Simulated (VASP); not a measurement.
# Pt in VASP: notebook, part 2 of 2

VASP 6.6.1. The steps go on from the part before.

## 4. Single point, PBEsol (strain -0.025 along x and y, +0.025 along z)

INCAR

```
PREC     = Accurate       # precision mode
ENCUT    = 500            # plane-wave cutoff, eV
EDIFF    = 1E-6           # SCF threshold, eV
ISMEAR   = 0              # smearing method
SIGMA    = 0.15           # smearing width, eV
LREAL    = F              # projectors in reciprocal space
LASPH    = T              # aspherical terms in the spheres
NELM     = 120            # most SCF steps
ALGO     = Normal         # electronic algorithm
ISIF     = 2              # what is computed and relaxed
LWAVE    = F              # write WAVECAR
LCHARG   = T              # write CHGCAR
GGA      = PS             # functional
LELF     = T              # ELF
LVHAR    = T            
NBANDS   = 11             # bands
GGA_COMPAT= F
```

KPOINTS

```
Automatic mesh
0
Gamma
  22 22 22
```

POSCAR

```
Pt
1.0
   -1.5446145000      1.5446145000      1.6238255000
    1.5446145000     -1.5446145000      1.6238255000
    1.5446145000      1.5446145000     -1.6238255000
Pt
1
Direct
    0.0000000000      0.0000000000      0.0000000000
```

Potentials or basis: VASP PAW PBE potentials, release 64 (Pt).

Run with:

```
$ cat potpaw_PBE.64/Pt/POTCAR > POTCAR
$ mpirun -np 1 vasp_std > vasp.out
```

OUTCAR:

```text
PREC = Accurate
   ENCUT = 500
   EDIFF = 1E-6
   ISMEAR = 0
   LREAL = F
   LASPH = T
   NELM = 120
   ISIF = 2
   GGA = PS

 ion  position               nearest neighbor table
   1  0.000  0.000  0.000-

  LATTYP: Found a body centered tetragonal cell.
 ALAT       =     3.0892290000
 C/A-ratio  =     1.0512820513

  Lattice vectors:

 A1 = (  -1.5446145000,   1.5446145000,   1.6238255000)
 A2 = (   1.5446145000,  -1.5446145000,   1.6238255000)
 A3 = (   1.5446145000,   1.5446145000,  -1.6238255000)

Analysis of symmetry for initial positions (statically):
=====================================================================
 Subroutine PRICEL returns:
 Original cell was already a primitive cell.

 Routine SETGRP: Setting up the symmetry group for a
 body centered tetragonal supercell.

 Subroutine GETGRP returns: Found 16 space group operations
 (whereof 16 operations were pure point group operations)
 out of a pool of 16 trial point group operations.

The static configuration has the point symmetry D_4h.

Analysis of symmetry for dynamics (positions and initial velocities):
[... 164 lines left out ...]
 k-point     1 :       0.0000    0.0000    0.0000
  band No.  band energies     occupation
      1       0.6000      2.00000
      2       6.6523      2.00000
      3       6.6523      2.00000
      4       7.0732      2.00000
      5       9.0601      2.00000
      6       9.5929      2.00000
      7      26.8481      0.00000
      8      27.7796      0.00000
      9      27.7796      0.00000
     10      36.7300      0.00000
     11      37.3022      0.00000
[... 309 lines left out ...]
 k-point    24 :      -0.4545    0.0455   -0.0000
  band No.  band energies     occupation
      1       3.6347      2.00000
      2       5.5355      2.00000
      3       8.6553      2.00000
      4       9.3848      2.00000
      5       9.9041      1.99998
      6      11.3782      0.00000
      7      17.7024      0.00000
      8      24.0678      0.00000
      9      27.0676      0.00000
     10      33.9740      0.00000
     11      35.3452      0.00000

 [... further k-points ...]

------------------------ aborting loop because EDIFF is reached ----------------------------------------

  FORCE on cell =-STRESS in cart. coord.  units (eV):
  Direction    XX          YY          ZZ          XY          YZ          ZX
  --------------------------------------------------------------------------------------
  -------------------------------------------------------------------------------------
  Total       -0.6713147     -0.6713147     -0.2381131      0.0000000      0.0000000      0.0000000
  in kB      -69.4060251    -69.4060251    -24.6180861      0.0000000      0.0000000      0.0000000
  external PRESSURE =     -54.4767121 kB  Pullay stress =       0.0000000 kB

 VOLUME and BASIS-vectors are now :
 -----------------------------------------------------------------------------
  energy-cutoff  :      500.00
  volume of cell :       15.50
      direct lattice vectors                 reciprocal lattice vectors
    -1.544614500  1.544614500  1.623825500     0.000000000  0.323705365  0.307914859
     1.544614500 -1.544614500  1.623825500     0.323705365  0.000000000  0.307914859
     1.544614500  1.544614500 -1.623825500     0.323705365  0.323705365  0.000000000

 POSITION                                       TOTAL-FORCE (eV/Angst)
 -----------------------------------------------------------------------------------
      0.00000      0.00000      0.00000        -0.000000      0.000000     -0.000000
 -----------------------------------------------------------------------------------
    total drift:                                0.000000     -0.000000      0.000000

  FREE ENERGIE OF THE ION-ELECTRON SYSTEM (eV)
  ---------------------------------------------------
  free  energy   TOTEN  =        -6.8582078559 eV

  energy  without entropy=       -6.8457442147  energy(sigma->0) =       -6.85197604
```

OSZICAR:

```text
N       E                     dE             d eps       ncg     rms          rms(c)
DAV:   1     0.378547445705E+02    0.37855E+02   -0.52255E+03 18831   0.815E+02
DAV:   2    -0.668264298004E+01   -0.44537E+02   -0.42713E+02 20867   0.173E+02
DAV:   3    -0.729202394695E+01   -0.60938E+00   -0.60675E+00 21687   0.192E+01
DAV:   4    -0.729435253895E+01   -0.23286E-02   -0.23284E-02 21166   0.140E+00
DAV:   5    -0.729437098295E+01   -0.18444E-04   -0.18443E-04 21914   0.115E-01    0.120E+01
DAV:   6    -0.690174052708E+01    0.39263E+00   -0.91989E-01 19608   0.745E+00    0.609E+00
DAV:   7    -0.686211277763E+01    0.39628E-01   -0.13891E-01 21189   0.281E+00    0.244E+00
DAV:   8    -0.685847147400E+01    0.36413E-02   -0.54998E-03 19845   0.677E-01    0.615E-01
DAV:   9    -0.685820369086E+01    0.26778E-03   -0.20583E-04 20847   0.131E-01    0.202E-02
DAV:  10    -0.685820765332E+01   -0.39625E-05   -0.27284E-06 21608   0.119E-02    0.386E-03
DAV:  11    -0.685820785593E+01   -0.20261E-06   -0.43753E-08 12000   0.196E-03
   1 F= -.68582079E+01 E0= -.68519760E+01  d E =-.124636E-01
```

Wall time 80 s (1 thread of Intel Xeon 8481C, shared host); peak memory 0.24 GiB.

Results:

```
Free energy            : -6.8582 eV
Pressure               : -5.4 GPa
Band gap on the k mesh : zero (bands 5 and 6 overlap by 2.25 eV)
```

Stress tensor (GPa, compression positive):
```
-6.94  0.00  0.00
 0.00 -6.94  0.00
 0.00  0.00 -2.46
```

Caveat: the cell differs from its parent crystal (strain -0.025 along x and y, +0.025 along z); the cell stands under tension; the PAW data sets were made with another functional, which shifts forces and pressure a little; spin-orbit coupling is left out, which moves the levels of the heavy elements.

## 5. Single point, PBEsol (strain -0.025 along x and y, -0.025 along z)

INCAR

```
SYSTEM = Pt
  ALGO = Normal
  EDIFF = 1E-6
  ENCUT = 500
  GGA = PS
  GGA_COMPAT = .FALSE.
  ISIF = 2
  ISMEAR = 0
  LASPH = .TRUE.
  LCHARG = .FALSE.
  LREAL = .FALSE.
  LWAVE = .FALSE.
  NBANDS = 11
  NELM = 120
  PREC = Accurate
  SIGMA = 0.15
```

KPOINTS

```
k-points
0
G
  22 22 22
  0 0 0
```

POSCAR

```
Pt
1.0
   -1.5446145000      1.5446145000      1.5446145000
    1.5446145000     -1.5446145000      1.5446145000
    1.5446145000      1.5446145000     -1.5446145000
Pt
1
Direct
    0.0000000000      0.0000000000      0.0000000000
```

Run with:

```
$ cat potpaw_PBE.64/Pt/POTCAR > POTCAR
$ mpirun -np 1 vasp_std > vasp.out
```

It took 19 s on 1 thread of Intel Xeon 8481C, shared host; peak memory 0.17 GiB.

The run converged. Its results:

| Item | Value |
| --- | --- |
| Free energy | -6.8428 eV |
| Pressure | 9.0 GPa |
| Band gap on the k mesh | zero (bands 5 and 6 overlap by 2.43 eV) |

Levels at points of the mesh, in eV from the Fermi level:
| k point | band 2 | band 3 | band 4 | band 5 | band 6 | band 7 | band 8 | band 9 |
| --- | --- | --- | --- | --- | --- | --- | --- | --- |
| (0.00, 0.00, 0.00) | -3.85 | -3.85 | -3.85 | -1.07 | -1.07 | 17.08 | 17.08 | 17.08 |
| (0.50, 0.00, 0.00) | -5.45 | -1.26 | -0.69 | 0.01 | 1.24 | 6.91 | 13.26 | 16.43 |
| (0.50, 0.50, 0.50) | -6.77 | 0.65 | 0.65 | 0.65 | 7.80 | 7.80 | 7.80 | 13.79 |

Caveat: the cell differs from its parent crystal (strain -0.025 along x and y, -0.025 along z); the cell stands under pressure; the PAW data sets were made with another functional, which shifts forces and pressure a little; spin-orbit coupling is left out, which moves the levels of the heavy elements.

## 6. Summary

| cell | gap on the mesh (eV) | pressure (GPa) |
| --- | --- | --- |
| a = 2.881 Å, angles 109.5°, 1 atom | none | -31.6 |
| a = 2.790 Å, angles 108.8, 108.8, 110.8°, 1 atom | none | -20.5 |
| a = 2.722 Å, angles 110.8, 110.8, 106.7°, 1 atom | none | -5.4 |
| a = 2.675 Å, angles 109.5°, 1 atom | none | 9.0 |

Alike in all rows: task single point; level PBEsol; potentials or basis VASP PAW PBE potentials, release 64 (Pt); no spin polarisation; k mesh 22 × 22 × 22; cutoff (eV) 500; smearing gaussian 0.15 eV.

Caveats: the PAW data sets were made with another functional, which shifts forces and pressure a little; spin-orbit coupling is left out, which moves the levels of the heavy elements; the cell stands under tension (at least some runs); the cell stands under pressure (at least some runs).

Absolute energies hang on the potentials; compare differences alone.
